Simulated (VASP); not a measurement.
# MgO in VASP: relaxation of the atoms with PBE

Aim: the relaxation of the atoms of MgO with PBE.

Program: VASP 6.6.1. These are calculated values, not measurements. Logs are shortened: lines on timing, memory, paths and dates and some standing lists are left out, and cuts for length are marked.

## (1) The cell of the first run

The cell holds a slab with vacuum, 32 atoms: a = 6.016 Å, b = 6.016 Å, c = 22.381 Å, α = 90.00°, β = 90.00°, γ = 90.00°.

## (2) Relaxation of the atoms, PBE

INCAR

```
SYSTEM = MgO
  PREC = Accurate
  ENCUT = 520
  EDIFF = 1E-7
  ISMEAR = 0
  SIGMA = 0.05
  LREAL = Auto
  LASPH = .True.
  NELM = 60
  ALGO = Normal
  ISIF = 2
  LWAVE = .False.
  LCHARG = .False.
  LDIPOL = .True.
  IDIPOL = 3
  DIPOL = 0.5 0.5 0.500
  GGA = PE
  IBRION = 2
  NSW = 90
  EDIFFG = -0.03
  KPAR = 2
```

KPOINTS

```
Automatic mesh
0
Gamma
  3 3 1
  0 0 0
```

POSCAR

```
MgO
1.0
    6.0158464379      0.0000000000      0.0000000000
    0.0000000000      6.0158464379      0.0000000000
    0.0000000000      0.0000000000     22.3807687162
Mg O
16 16
Selective dynamics
Direct
    0.2500000000      0.2500000000      0.3574497418  F F F
    0.2500000000      0.7500000000      0.3574497418  F F F
    0.7500000000      0.2500000000      0.3574497418  F F F
    0.7500000000      0.7500000000      0.3574497418  F F F
    0.5000000000      0.5000000000      0.4524832473  F F F
    0.5000000000      0.0000000000      0.4524832473  F F F
    0.0000000000      0.5000000000      0.4524832473  F F F
    0.0000000000      0.0000000000      0.4524832473  F F F
    0.7500000000      0.7500000000      0.5475167527  T T T
    0.7500000000      0.2500000000      0.5475167527  T T T
    0.2500000000      0.7500000000      0.5475167527  T T T
    0.2500000000      0.2500000000      0.5475167527  T T T
    0.0000000000      0.0000000000      0.6425502582  T T T
    0.0000000000      0.5000000000      0.6425502582  T T T
    0.5000000000      0.0000000000      0.6425502582  T T T
    0.5000000000      0.5000000000      0.6425502582  T T T
    0.5000000000      0.5000000000      0.3574497418  F F F
    0.5000000000      0.0000000000      0.3574497418  F F F
    0.0000000000      0.5000000000      0.3574497418  F F F
    0.0000000000      0.0000000000      0.3574497418  F F F
    0.7500000000      0.7500000000      0.4524832473  F F F
    0.7500000000      0.2500000000      0.4524832473  F F F
    0.2500000000      0.7500000000      0.4524832473  F F F
    0.2500000000      0.2500000000      0.4524832473  F F F
    0.0000000000      0.0000000000      0.5475167527  T T T
    0.0000000000      0.5000000000      0.5475167527  T T T
    0.5000000000      0.0000000000      0.5475167527  T T T
    0.5000000000      0.5000000000      0.5475167527  T T T
    0.2500000000      0.2500000000      0.6425502582  T T T
    0.2500000000      0.7500000000      0.6425502582  T T T
    0.7500000000      0.2500000000      0.6425502582  T T T
    0.7500000000      0.7500000000      0.6425502582  T T T
```

Potentials or basis: VASP PAW PBE potentials, release 64 (Mg, O).

Launch:

```console
> cat potpaw_PBE.64/Mg/POTCAR potpaw_PBE.64/O/POTCAR > POTCAR
> mpirun -np 2 vasp_std > vasp.out
```

OUTCAR:

```text
SYSTEM = MgO
   PREC = Accurate
   ENCUT = 520
   EDIFF = 1E-7
   ISMEAR = 0
   LREAL = Auto
   LASPH = .True.
   NELM = 60
   ISIF = 2
   GGA = PE
   IBRION = 2
   NSW = 90
   EDIFFG = -0.03

 ion  position               nearest neighbor table
   1  0.250  0.250  0.357-  17 2.13  18 2.13  19 2.13  20 2.13  24 2.13   3 3.01   2 3.01   2 3.01
                             3 3.01   8 3.01   5 3.01   6 3.01   7 3.01
   2  0.250  0.750  0.357-  17 2.13  18 2.13  19 2.13  20 2.13  23 2.13   4 3.01   1 3.01   1 3.01
                             4 3.01   8 3.01   5 3.01   6 3.01   7 3.01
   3  0.750  0.250  0.357-  17 2.13  18 2.13  19 2.13  20 2.13  22 2.13   4 3.01   1 3.01   4 3.01
                             1 3.01   8 3.01   5 3.01   6 3.01   7 3.01
   4  0.750  0.750  0.357-  17 2.13  18 2.13  19 2.13  20 2.13  21 2.13   3 3.01   2 3.01   3 3.01
                             2 3.01   8 3.01   5 3.01   6 3.01   7 3.01
   5  0.500  0.500  0.452-  28 2.13  22 2.13  23 2.13  24 2.13  21 2.13  17 2.13  11 3.01  12 3.01
                             9 3.01  10 3.01   6 3.01   7 3.01   6 3.01   7 3.01   3 3.01   4 3.01
   6  0.500  0.000  0.452-  27 2.13  22 2.13  23 2.13  24 2.13  21 2.13  18 2.13  11 3.01  12 3.01
                             9 3.01  10 3.01   5 3.01   8 3.01   5 3.01   8 3.01   3 3.01   4 3.01
   7  0.000  0.500  0.452-  26 2.13  22 2.13  23 2.13  24 2.13  21 2.13  19 2.13  11 3.01  12 3.01
                             9 3.01  10 3.01   5 3.01   8 3.01   8 3.01   5 3.01   3 3.01   4 3.01
   8  0.000  0.000  0.452-  25 2.13  22 2.13  23 2.13  24 2.13  21 2.13  20 2.13  11 3.01  12 3.01
                             9 3.01  10 3.01   6 3.01   7 3.01   7 3.01   6 3.01   3 3.01   4 3.01
   9  0.750  0.750  0.548-  21 2.13  25 2.13  26 2.13  27 2.13  28 2.13  32 2.13   7 3.01   8 3.01
[... 38 lines left out ...]
 A1 = (   6.0158464379,   0.0000000000,   0.0000000000)
 A2 = (   0.0000000000,   6.0158464379,   0.0000000000)
 A3 = (   0.0000000000,   0.0000000000,  22.3807687162)

Analysis of symmetry for initial positions (statically):
=====================================================================
 Subroutine PRICEL returns following result:

  LATTYP: Found a simple tetragonal cell.
 ALAT       =     3.0079232189
 C/A-ratio  =     7.4406050577
[... 12 lines left out ...]
 Subroutine GETGRP returns: Found 16 space group operations
 (whereof  8 operations were pure point group operations)
 out of a pool of 16 trial point group operations.

The static configuration has the point symmetry C_4v.
 The point group associated with its full space group is D_4h.

Analysis of symmetry for dynamics (positions and initial velocities):
=====================================================================
 Subroutine PRICEL returns following result:

  LATTYP: Found a simple tetragonal cell.
 ALAT       =     3.0079232189
 C/A-ratio  =     7.4406050577
[... 12 lines left out ...]
 Subroutine GETGRP returns: Found 16 space group operations
 (whereof  8 operations were pure point group operations)
 out of a pool of 16 trial point group operations.

The dynamic configuration has the point symmetry C_4v.
 The point group associated with its full space group is D_4h.

Analysis of constrained symmetry for selective dynamics:
=====================================================================
 Subroutine PRICEL returns following result:

  LATTYP: Found a simple tetragonal cell.
 ALAT       =     3.0079232189
 C/A-ratio  =     7.4406050577
[... 12 lines left out ...]
 Subroutine GETGRP returns: Found  8 space group operations
 (whereof  8 operations were pure point group operations)
 out of a pool of 16 trial point group operations.

The constrained configuration has the point symmetry C_4v.

 Subroutine INISYM returns: Found  8 space group operations
 (whereof  8 operations are pure point group operations),
 and found     4 'primitive' translations

----------------------------------------------------------------------------------------

                                     Primitive cell

  volume of cell :     202.4923

  direct lattice vectors                    reciprocal lattice vectors
     3.007923219  0.000000000  0.000000000     0.332455295  0.000000000  0.000000000
     0.000000000  3.007923219  0.000000000     0.000000000  0.332455295  0.000000000
     0.000000000  0.000000000 22.380768716     0.000000000  0.000000000  0.044681218

  length of vectors
     3.007923219  3.007923219 22.380768716     0.332455295  0.332455295  0.044681218

  position of ions in fractional coordinates (direct lattice)
     0.500000000  0.500000000  0.357449742
     0.000000000  0.000000000  0.452483247
[... 37 lines left out ...]
     0.000000000  0.000000000  0.000000000

 Subroutine IBZKPT returns following result:
 ===========================================

 Found      3 irreducible k-points:

 Following reciprocal coordinates:
            Coordinates               Weight
  0.000000  0.000000  0.000000      1.000000
  0.333333  0.000000  0.000000      4.000000
  0.333333  0.333333  0.000000      4.000000
   k-points           NKPTS =      3   k-points in BZ     NKDIM =      3   number of bands    NBANDS=     81
   number of dos      NEDOS =    301   number of ions     NIONS =     32
   total plane-waves  NPLWV = 387072
   dimension x,y,z NGX =    48 NGY =   48 NGZ =  168
   dimension x,y,z NGXF=    96 NGYF=   96 NGZF=  336
   ions per type =              16  16
   NGX,Y,Z   is equivalent  to a cutoff of  13.26, 13.26, 12.48 a.u.
   NGXF,Y,Z  is equivalent  to a cutoff of  26.53, 26.53, 24.96 a.u.
 SYSTEM =  MgO
   PREC   = accura    normal or accurate (medium, high low for compatibility)
   ISTART =      0    job   : 0-new  1-cont  2-samecut
   ICHARG =      2    charge: 1-file 2-atom 10-const
   ISPIN  =      1    spin polarized calculation?
   LNONCOLLINEAR =      F non collinear calculations
   LSORBIT =      F    spin-orbit coupling
   LASPH  =      T    aspherical Exc in radial PAW
   ENCUT  =  520.0 eV  38.22 Ry    6.18 a.u.  11.19 11.19 41.61*2*pi/ulx,y,z
   NELM   =     60;   NELMIN=  2; NELMDL= -5     # of ELM steps
   EDIFF  = 0.1E-06   stopping-criterion for ELM
   LREAL  =      T    real-space projection
   EDIFFG = -.3E-01   stopping-criterion for IOM
   NSW    =     90    number of steps for IOM
   IBRION =      2    ionic relax: 0-MD 1-quasi-New 2-CG
   NFREE  =      1    steps in history (QN), initial steepest desc. (CG)
   ISIF   =      2    stress and relaxation
   ISYM   =      2    0-nonsym 1-usesym 2-fastsym
   POTIM  = 0.5000    time-step for ionic-motion
   TEBEG  =    0.0;   TEEND  =   0.0 temperature during run
   PSTRESS=    0.0 pullay stress
   NELECT =     128.0000    total number of electrons
   NUPDOWN=      -1.0000    fix difference up-down
   EMIN   =  10.00;   EMAX   =-10.00  energy-range for DOS
   EFERMI =   0.00;   METHOD = LEGACY
   ISMEAR =     0;   SIGMA  =   0.05  broadening in eV -4-tet -1-fermi 0-gaus
   EFERMI_NEDOS =   21; number of points for ismear=-14 and -15
   IALGO  =     38    algorithm
   IMIX   =      4    mixing-type and parameters
     AMIX     =   0.40;   BMIX     =  1.00
     AMIX_MAG =   1.60;   BMIX_MAG =  1.00
  volume/ion in A,a.u.               =      25.31       170.81
  Fermi-wavevector in a.u.,A,eV,Ry     =   0.885092  1.672582 10.658651  0.783389
  Thomas-Fermi vector in A             =   2.006080
   LORBIT       =      0    0 simple, 1 ext, 2 COOP (PROOUT), +10 PAW based schemes
   GGA     = PE    functional components
   LHFCALC =     F    Hartree Fock is set to
   AEXX    =    0.0000 exact exchange contribution
   IVDW    =     0    specifies the selected vdW correction
   LEPSILON=     F    determine dielectric tensor
   LRPA    =     F    only Hartree local field effects (RPA)
 conjugate gradient relaxation of ions
 non-spin polarized calculation
 Gauss-broadening in eV      SIGMA  =   0.05
  energy-cutoff  :      520.00
  volume of cell :      809.97
 maximum number of plane-waves:     21828
 NGX is ok and might be reduce to    48

 dipolmoment           0.000000      0.000000     -0.000001 electrons x Angstroem

--------------------------------------- Ionic step        1  -------------------------------------------

 number of electron     127.9999929 magnetization

 Free energy of the ion-electron system (eV)
  ---------------------------------------------------
  ext. energy  EPLUGINS =         0.00000000
  ---------------------------------------------------
  free energy    TOTEN  =      -186.41179652 eV

  energy without entropy =     -186.41179652  energy(sigma->0) =     -186.41179652

------------------------ aborting loop because EDIFF is reached ----------------------------------------

 vacuum level on the upper side and lower side of the slab       (xc-potential included)        -0.081        -0.079

  FORCE on cell =-STRESS in cart. coord.  units (eV):
  Direction    XX          YY          ZZ          XY          YZ          ZX
  --------------------------------------------------------------------------------------
  -------------------------------------------------------------------------------------
  Total      -16.5264636    -16.5264636     -1.0817202      0.0000000      0.0000000      0.0000000
  in kB      -32.6905352    -32.6905352     -2.1397205      0.0000000      0.0000000      0.0000000
  external PRESSURE =     -22.5069303 kB  Pullay stress =       0.0000000 kB
[... 185 lines left out ...]
--------------------------------------- Ionic step        4  -------------------------------------------

 number of electron     127.9999955 magnetization

 dipolmoment           0.000000      0.000000      0.085146 electrons x Angstroem

 Free energy of the ion-electron system (eV)
  ---------------------------------------------------
  ext. energy  EPLUGINS =         0.00000000
  ---------------------------------------------------
  free energy    TOTEN  =      -186.45883573 eV

  energy without entropy =     -186.45883573  energy(sigma->0) =     -186.45883573

 E-fermi :  -1.7036     XC(G=0):  -4.8327

 val. band max:       -1.9896129734   @ k =   0.0000   0.0000   0.0000
 cond. band min:       1.2943861942   @ k =   0.0000   0.0000   0.0000
 fundamental gap:      3.2839991676
 Fermi energy:        -1.7036097380

 k-point     1 :       0.0000    0.0000    0.0000
  band No.  band energies     occupation
      1     -18.8751      2.00000
      2     -18.3674      2.00000
      3     -17.9403      2.00000
      4     -17.9403      2.00000
      5     -17.8639      2.00000
      6     -17.8639      2.00000
[... 226 lines left out ...]
     75       5.0370      0.00000
     76       5.4370      0.00000
 [bands above 76 left out]

------------------------ aborting loop because EDIFF is reached ----------------------------------------

 vacuum level on the upper side and lower side of the slab       (xc-potential included)         0.188        -0.244

  FORCE on cell =-STRESS in cart. coord.  units (eV):
  Direction    XX          YY          ZZ          XY          YZ          ZX
  --------------------------------------------------------------------------------------
  -------------------------------------------------------------------------------------
  Total      -16.3698868    -16.3698868     -0.9913697      0.0000000      0.0000000      0.0000000
  in kB      -32.3808150    -32.3808150     -1.9610007      0.0000000      0.0000000      0.0000000
  external PRESSURE =     -22.2408769 kB  Pullay stress =       0.0000000 kB
[... 47 lines left out ...]
  FREE ENERGIE OF THE ION-ELECTRON SYSTEM (eV)
  ---------------------------------------------------
  free  energy   TOTEN  =      -186.4588357280 eV

  energy  without entropy=     -186.4588357280  energy(sigma->0) =     -186.45883573

 reached required accuracy - stopping structural energy minimisation

 vacuum level on the upper side and lower side of the slab         3.242         2.801
```

It took 22 min on 2 MPI ranks of Intel Xeon Platinum 8259CL at 2.50GHz (Skylake/Cascade Lake), shared host; peak memory 0.92 GiB.

What came out:

* Free energy: -186.4588 eV
* Energy gained by relaxing: 1.5 meV/atom
* Ionic steps: 4
* Band gap on the k mesh: 3.28 eV

Step by step:
| step | energy change (eV) | largest force on free atoms (eV/Å) | pressure (GPa) |
| --- | --- | --- | --- |
| 1 | 0.0000 | 0.4688 | -2.25 |
| 2 | -0.0449 | 0.0943 | -2.23 |
| 3 | -0.0455 | 0.1059 | -2.23 |
| 4 | -0.0470 | 0.0192 | -2.22 |

Final structure:
```
Mg O
1.0
     6.01585    0.00000    0.00000
     0.00000    6.01585    0.00000
     0.00000    0.00000   22.38077
Mg O
16 16
Direct
  0.25000 0.25000 0.35745
  0.25000 0.75000 0.35745
  0.75000 0.25000 0.35745
  0.75000 0.75000 0.35745
  0.50000 0.50000 0.45248
  0.50000 0.00000 0.45248
  0.00000 0.50000 0.45248
  0.00000 0.00000 0.45248
  0.75000 0.75000 0.54770
  0.75000 0.25000 0.54770
  0.25000 0.75000 0.54770
  0.25000 0.25000 0.54770
  0.00000 0.00000 0.64135
  0.00000 0.50000 0.64135
  0.50000 0.00000 0.64135
  0.50000 0.50000 0.64135
  0.50000 0.50000 0.35745
  0.50000 0.00000 0.35745
  0.00000 0.50000 0.35745
  0.00000 0.00000 0.35745
  0.75000 0.75000 0.45248
  0.75000 0.25000 0.45248
  0.25000 0.75000 0.45248
  0.25000 0.25000 0.45248
  0.00000 0.00000 0.54727
  0.00000 0.50000 0.54727
  0.50000 0.00000 0.54727
  0.50000 0.50000 0.54727
  0.25000 0.25000 0.64366
  0.25000 0.75000 0.64366
  0.75000 0.25000 0.64366
  0.75000 0.75000 0.64366
```
